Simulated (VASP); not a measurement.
The system is CdTe.

```
Cd Te
1.0
     4.62467    0.00000    0.00000
    -2.31233    4.00508    0.00000
     0.00000    0.00000   10.49998
Cd Te
3 3
Direct
  0.00000 0.49363 0.66667
  0.50637 0.50637 0.00000
  0.49363 0.00000 0.33333
  0.00000 0.49712 0.16667
  0.50288 0.50288 0.50000
  0.49712 0.00000 0.83333
```

| Quantity | Value |
| --- | --- |
| Program | VASP 6.6.1 |
| Task | relaxation of cell and atoms |
| Functional | PBEsol |
| Potentials or basis | VASP PAW PBE potentials, release 64 (Cd, Te) |
| Cutoff | 600 eV |
| k mesh | 8 × 8 × 4 |
| Occupations | gaussian, width 0.05 eV |
| Spin | no spin polarisation |

At the start: pressure -2.6 GPa; volume 32.41 Å³/atom.

**Question.** How do energy, volume and symmetry change on relaxing?

**Answer.** Over 3 steps the energy falls by 17.2 meV/atom and the volume is 30.41 Å³/atom (-6.2 %); space group P3_121 (No. 152, to 0.05 Å).

Step by step:
```tsv
step	energy change (eV)	largest force (eV/Å)	pressure (GPa)	volume (Å³)
1	0.0000	0.0098	-2.59	194.48
2	-0.0983	0.0092	0.63	180.12
3	-0.1029	0.0057	0.00	182.48
```

Final structure:
```
Cd Te
1.0
     4.53158    0.00000    0.00000
    -2.26579    3.92446    0.00000
     0.00000    0.00000   10.26089
Cd Te
3 3
Direct
  0.00000 0.49367 0.66667
  0.50633 0.50633 0.00000
  0.49367 0.00000 0.33333
  0.00000 0.49721 0.16667
  0.50279 0.50279 0.50000
  0.49721 0.00000 0.83333
```

Caveat: the PAW data sets were made with another functional, which shifts forces and pressure a little.

The PBEsol cell relaxation behind this (6 atoms in its input) took 6.5 min of wall time on one MPI rank of Intel Xeon 6975P-C (Granite Rapids). The command was `mpirun -np 1 vasp_std > vasp.out`. The host was shared with other jobs.
